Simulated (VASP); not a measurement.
# Fe (Im-3m) in VASP: single point with PBE

Aim: the single point of Fe with PBE.

Program: VASP 6.6.1. These are calculated values, not measurements. Logs are shortened: lines on timing, memory, paths and dates and some standing lists are left out, and cuts for length are marked.

### Step 1. The cell of the first run

It takes space group Im-3m (No. 229, cubic). The conventional cell has a = 2.763 Å, b = 2.763 Å, c = 2.763 Å, α = 90.00°, β = 90.00°, γ = 90.00°. Within 3.2 Å of Fe (site symmetry m-3m) lie 14 Fe at 2.39 to 2.76 Å.

### Step 2. Single point, PBE

INCAR

```
SYSTEM = Fe
  PREC = Accurate
  ENCUT = 520
  EDIFF = 1E-7
  ISMEAR = -1
  SIGMA = 0.13605693000000002
  LREAL = .False.
  LASPH = .True.
  NELM = 100
  ALGO = Normal
  ISIF = 2
  LWAVE = .False.
  LCHARG = .False.
  GGA = PE
  NBANDS = 10
```

KPOINTS

```
Automatic mesh
0
Gamma
  17 17 17
  0 0 0
```

POSCAR

```
Fe
1.0
   -1.3814299398      1.3814299398      1.3814299398
    1.3814299398     -1.3814299398      1.3814299398
    1.3814299398      1.3814299398     -1.3814299398
Fe
1
Direct
    0.0000000000      0.0000000000      0.0000000000
```

Potentials or basis: VASP PAW PBE potentials, release 64 (Fe).

Started as:

```sh
> cat potpaw_PBE.64/Fe/POTCAR > POTCAR
> mpirun -np 1 vasp_std > vasp.out
```

OUTCAR:

```text
SYSTEM = Fe
   PREC = Accurate
   ENCUT = 520
   EDIFF = 1E-7
   ISMEAR = -1
   LREAL = .False.
   LASPH = .True.
   NELM = 100
   ISIF = 2
   GGA = PE

 ion  position               nearest neighbor table
   1  0.000  0.000  0.000-

  LATTYP: Found a body centered cubic cell.
 ALAT       =     2.7628598796

  Lattice vectors:

 A1 = (  -1.3814299398,   1.3814299398,   1.3814299398)
 A2 = (   1.3814299398,  -1.3814299398,   1.3814299398)
 A3 = (   1.3814299398,   1.3814299398,  -1.3814299398)

Analysis of symmetry for initial positions (statically):
=====================================================================
 Subroutine PRICEL returns:
 Original cell was already a primitive cell.

 Routine SETGRP: Setting up the symmetry group for a
 body centered cubic supercell.

 Subroutine GETGRP returns: Found 48 space group operations
 (whereof 48 operations were pure point group operations)
 out of a pool of 48 trial point group operations.

The static configuration has the point symmetry O_h .

Analysis of symmetry for dynamics (positions and initial velocities):
=====================================================================
 Subroutine PRICEL returns:
 Original cell was already a primitive cell.

 Routine SETGRP: Setting up the symmetry group for a
 body centered cubic supercell.

 Subroutine GETGRP returns: Found 48 space group operations
 (whereof 48 operations were pure point group operations)
 out of a pool of 48 trial point group operations.

The dynamic configuration has the point symmetry O_h .

 Subroutine INISYM returns: Found 48 space group operations
 (whereof 48 operations are pure point group operations),
 and found     1 'primitive' translations

----------------------------------------------------------------------------------------

                                     Primitive cell

  volume of cell :      10.5450

  direct lattice vectors                    reciprocal lattice vectors
    -1.381429940  1.381429940  1.381429940     0.000000000  0.361943799  0.361943799
     1.381429940 -1.381429940  1.381429940     0.361943799  0.000000000  0.361943799
     1.381429940  1.381429940 -1.381429940     0.361943799  0.361943799  0.000000000

  length of vectors
     2.392706843  2.392706843  2.392706843     0.511865829  0.511865829  0.511865829

  position of ions in fractional coordinates (direct lattice)
     0.000000000  0.000000000  0.000000000

  ion indices of the primitive-cell ions
   primitive index   ion index
                 1           1

----------------------------------------------------------------------------------------

 KPOINTS: Automatic mesh

Automatic generation of k-mesh.
 Grid dimensions read from file:
 generate k-points for:   17   17   17

 Generating k-lattice:

  Cartesian coordinates                     Fractional coordinates (reciprocal lattice)
     0.000000000  0.021290812  0.021290812     0.058823529  0.000000000  0.000000000
     0.021290812  0.000000000  0.021290812     0.000000000  0.058823529  0.000000000
     0.021290812  0.021290812  0.000000000     0.000000000  0.000000000  0.058823529

  Length of vectors
     0.030109755  0.030109755  0.030109755

  Shift w.r.t. Gamma in fractional coordinates (k-lattice)
     0.000000000  0.000000000  0.000000000

 Subroutine IBZKPT returns following result:
 ===========================================

 Found    165 irreducible k-points:

 Following reciprocal coordinates:
            Coordinates               Weight
  0.000000  0.000000  0.000000      1.000000
  0.058824  0.000000  0.000000     12.000000
  0.117647  0.000000  0.000000     12.000000
  0.176471  0.000000  0.000000     12.000000
  0.235294  0.000000  0.000000     12.000000
  0.294118  0.000000  0.000000     12.000000
[... 16 lines left out ...]
  0.411765  0.117647  0.000000     48.000000
  0.176471  0.176471  0.000000     24.000000
 [... further k-points ...]
   k-points           NKPTS =    165   k-points in BZ     NKDIM =    165   number of bands    NBANDS=     10
   number of dos      NEDOS =    301   number of ions     NIONS =      1
   total plane-waves  NPLWV =   5832
   dimension x,y,z NGX =    18 NGY =   18 NGZ =   18
   dimension x,y,z NGXF=    36 NGYF=   36 NGZF=   36
   ions per type =               1
   NGX,Y,Z   is equivalent  to a cutoff of  12.51, 12.51, 12.51 a.u.
   NGXF,Y,Z  is equivalent  to a cutoff of  25.01, 25.01, 25.01 a.u.
 SYSTEM =  Fe
   PREC   = accura    normal or accurate (medium, high low for compatibility)
   ISTART =      0    job   : 0-new  1-cont  2-samecut
   ICHARG =      2    charge: 1-file 2-atom 10-const
   ISPIN  =      1    spin polarized calculation?
   LNONCOLLINEAR =      F non collinear calculations
   LSORBIT =      F    spin-orbit coupling
   LASPH  =      T    aspherical Exc in radial PAW
   ENCUT  =  520.0 eV  38.22 Ry    6.18 a.u.   4.45  4.45  4.45*2*pi/ulx,y,z
   NELM   =    100;   NELMIN=  2; NELMDL= -5     # of ELM steps
   EDIFF  = 0.1E-06   stopping-criterion for ELM
   LREAL  =      F    real-space projection
   EDIFFG = 0.1E-05   stopping-criterion for IOM
   NSW    =      0    number of steps for IOM
   IBRION =     -1    ionic relax: 0-MD 1-quasi-New 2-CG
   NFREE  =      0    steps in history (QN), initial steepest desc. (CG)
   ISIF   =      2    stress and relaxation
   ISYM   =      2    0-nonsym 1-usesym 2-fastsym
   POTIM  = 0.5000    time-step for ionic-motion
   TEBEG  =    0.0;   TEEND  =   0.0 temperature during run
   PSTRESS=    0.0 pullay stress
   NELECT =       8.0000    total number of electrons
   NUPDOWN=      -1.0000    fix difference up-down
   EMIN   =  10.00;   EMAX   =-10.00  energy-range for DOS
   EFERMI =   0.00;   METHOD = LEGACY
   ISMEAR =    -1;   SIGMA  =   0.14  broadening in eV -4-tet -1-fermi 0-gaus
   EFERMI_NEDOS =   21; number of points for ismear=-14 and -15
   IALGO  =     38    algorithm
   IMIX   =      4    mixing-type and parameters
     AMIX     =   0.40;   BMIX     =  1.00
     AMIX_MAG =   1.60;   BMIX_MAG =  1.00
  volume/ion in A,a.u.               =      10.55        71.16
  Fermi-wavevector in a.u.,A,eV,Ry     =   1.493101  2.821552 30.332172  2.229352
  Thomas-Fermi vector in A             =   2.605545
   LORBIT       =      0    0 simple, 1 ext, 2 COOP (PROOUT), +10 PAW based schemes
   GGA     = PE    functional components
   LHFCALC =     F    Hartree Fock is set to
   AEXX    =    0.0000 exact exchange contribution
   IVDW    =     0    specifies the selected vdW correction
   LEPSILON=     F    determine dielectric tensor
   LRPA    =     F    only Hartree local field effects (RPA)
 non-spin polarized calculation
  energy-cutoff  :      520.00
  volume of cell :       10.55
 maximum number of plane-waves:       321
 NGX is ok and might be reduce to    18
   NGX =  9   NGY =  9   NGZ =  9

 number of electron       7.9999996 magnetization

 Free energy of the ion-electron system (eV)
  ---------------------------------------------------
  ext. energy  EPLUGINS =         0.00000000
  ---------------------------------------------------
  free energy    TOTEN  =        -7.86230454 eV

  energy without entropy =       -7.67430910  energy(sigma->0) =       -7.76830682

 E-fermi :   6.6778     XC(G=0): -13.5868

 val. band max:        6.6763782426   @ k =  -0.2941   0.2941   0.1176
 cond. band min:       6.6831754243   @ k =   0.1765   0.0000   0.0000
 fundamental gap:      0.0067971817
 Fermi energy:         6.6778459217

 k-point     1 :       0.0000    0.0000    0.0000
  band No.  band energies     occupation
      1      -2.1855      2.00000
      2       4.9108      2.00000
      3       4.9108      2.00000
      4       4.9108      2.00000
      5       6.6431      1.12688
      6       6.6431      1.12687
      7      32.2797      0.00000
      8      32.2797      0.00000
      9      32.2797      0.00000
     10      38.0317      0.00000

 k-point     2 :       0.0588    0.0000    0.0000
  band No.  band energies     occupation
      1      -2.0329      2.00000
      2       4.8635      2.00000
      3       4.9053      2.00000
      4       4.9994      1.99999
      5       6.5932      1.30143
      6       6.6469      1.11313
      7      31.4209      0.00000
      8      32.1007      0.00000
      9      32.2268      0.00000
     10      37.5541      0.00000

 k-point     3 :       0.1176    0.0000    0.0000
  band No.  band energies     occupation
      1      -1.5859      2.00000
      2       4.7294      2.00000
      3       4.8749      2.00000
      4       5.2579      1.99994
      5       6.4774      1.62713
      6       6.6594      1.06756
      7      29.4254      0.00000
      8      31.4425      0.00000
      9      32.0925      0.00000
     10      37.1567      0.00000

 k-point     4 :       0.1765    0.0000    0.0000
  band No.  band energies     occupation
      1      -0.8814      2.00000
      2       4.5306      2.00000
      3       4.7955      2.00000
      4       5.6647      1.99883
      5       6.3787      1.80029
      6       6.6832      0.98042
      7      26.9169      0.00000
      8      30.3098      0.00000
      9      31.9261      0.00000
     10      34.9563      0.00000
[... 222 lines left out ...]
 k-point    22 :       0.3529    0.1176   -0.0000
  band No.  band energies     occupation
      1       2.0829      2.00000
      2       3.7454      2.00000
      3       5.2120      1.99996
      4       6.5395      1.46856
      5       7.0696      0.10640
      6       8.7799      0.00000
      7      16.9353      0.00000
      8      23.8099      0.00000
      9      27.7122      0.00000
     10      32.9465      0.00000

 k-point    23 :       0.4118    0.1176    0.0000
  band No.  band energies     occupation
      1       2.1198      2.00000
      2       3.6773      2.00000
      3       5.5866      1.99934
      4       6.5804      1.34370
      5       7.2090      0.03952
      6       9.4655      0.00000
      7      15.4508      0.00000
      8      23.4876      0.00000
      9      27.2798      0.00000
     10      32.9215      0.00000

 k-point    24 :       0.1765    0.1765    0.0000
  band No.  band energies     occupation
      1       1.2202      2.00000
      2       4.1287      2.00000
      3       4.2614      2.00000
      4       6.2459      1.91976
      5       6.8688      0.39442
      6       7.2882      0.02228
      7      22.9323      0.00000
      8      24.0323      0.00000
      9      29.7776      0.00000
     10      33.3626      0.00000

 [... further k-points ...]

------------------------ aborting loop because EDIFF is reached ----------------------------------------

  FORCE on cell =-STRESS in cart. coord.  units (eV):
  Direction    XX          YY          ZZ          XY          YZ          ZX
  --------------------------------------------------------------------------------------
  -------------------------------------------------------------------------------------
  Total        0.0061241      0.0061241      0.0061241      0.0000000      0.0000000     -0.0000000
  in kB        0.9304768      0.9304768      0.9304768      0.0000000      0.0000000     -0.0000000
  external PRESSURE =       0.9304768 kB  Pullay stress =       0.0000000 kB

 VOLUME and BASIS-vectors are now :
 -----------------------------------------------------------------------------
  energy-cutoff  :      520.00
  volume of cell :       10.55
      direct lattice vectors                 reciprocal lattice vectors
    -1.381429940  1.381429940  1.381429940     0.000000000  0.361943799  0.361943799
     1.381429940 -1.381429940  1.381429940     0.361943799  0.000000000  0.361943799
     1.381429940  1.381429940 -1.381429940     0.361943799  0.361943799  0.000000000

 POSITION                                       TOTAL-FORCE (eV/Angst)
 -----------------------------------------------------------------------------------
      0.00000      0.00000      0.00000        -0.000000      0.000000      0.000000
 -----------------------------------------------------------------------------------
    total drift:                                0.000000     -0.000000      0.000000

  FREE ENERGIE OF THE ION-ELECTRON SYSTEM (eV)
  ---------------------------------------------------
  free  energy   TOTEN  =        -7.8623045387 eV

  energy  without entropy=       -7.6743090961  energy(sigma->0) =       -7.76830682
```

It took 6.3 s on 1 thread of Intel Xeon 6975P-C (Granite Rapids), shared host; peak memory 0.13 GiB.

Results:

| Quantity | Value |
| --- | --- |
| Free energy | -7.8623 eV |
| Pressure | 0.1 GPa |
| Band gap on the k mesh | zero (band 4 reaches 7.65 eV, above the bottom of band 5 at 5.66 eV) |

Caveat: the run has no spin polarisation.
